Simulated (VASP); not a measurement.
Write the native input for VASP 6.6.1 that does the following.

```
Task                   : single point
Functional             : r2SCAN
Potentials or basis    : VASP PAW PBE potentials, release 64 (Ti_sv)
Cutoff                 : 550 eV
k mesh                 : 14 × 14 × 14
Occupations            : fermi-dirac, width 0.05 eV
Spin                   : no spin polarisation
Dipole correction      : no
Further INCAR settings : ALGO = Normal; EDIFF = 1e-06; NBANDS = 12
```

Ti:

```
Ti
1.0
     0.00000    2.05648    2.05648
     2.05648    0.00000    2.05648
     2.05648    2.05648    0.00000
Ti
1
Direct
  0.00000 0.00000 0.00000
```

These files were run (other wordings do the same):

POSCAR

```
Ti
1.0
    0.0000000000      2.0564785073      2.0564785073
    2.0564785073      0.0000000000      2.0564785073
    2.0564785073      2.0564785073      0.0000000000
Ti
1
Direct
    0.0000000000      0.0000000000      0.0000000000
```

INCAR.step1

```
SYSTEM = Ti
PREC = Accurate
ENCUT = 550
ISMEAR = -1
SIGMA = 0.05
LREAL = .FALSE.
LASPH = .TRUE.
NELM = 120
NBANDS = 12
GGA = PE
ALGO = Normal
EDIFF = 1E-5
LWAVE = .TRUE.
LCHARG = .FALSE.
GGA_COMPAT = .FALSE.
```

INCAR.step2

```
SYSTEM = Ti
PREC = Accurate
ENCUT = 550
EDIFF = 1E-6
ISMEAR = -1
SIGMA = 0.05
LREAL = .FALSE.
LASPH = .TRUE.
NELM = 120
ALGO = Normal
ISIF = 2
LWAVE = .FALSE.
LCHARG = .FALSE.
METAGGA = R2SCAN
LMIXTAU = .TRUE.
NBANDS = 12
ISTART = 1
GGA_COMPAT = .FALSE.
```

KPOINTS

```
Automatic mesh
0
G
  14 14 14
  0 0 0
```

Potentials or basis: VASP PAW PBE potentials, release 64 (Ti_sv).

Launch:

```sh
$ cat potpaw_PBE.64/Ti_sv/POTCAR > POTCAR
$ cp INCAR.step1 INCAR
$ mpirun -np 1 vasp_std > vasp.out
$ cp INCAR.step2 INCAR
$ mpirun -np 1 vasp_std > vasp.out
```

Results of the run:

The pressure is 0.3 GPa. The band gap on the k mesh is zero (band 6 reaches 9.21 eV, above the bottom of band 7 at 7.86 eV).

Caveat: the PAW data sets were made with another functional, which shifts forces and pressure a little.

It took 49 s on 1 thread of Intel Xeon 6975P-C, on a shared host, peak memory 0.16 GiB.
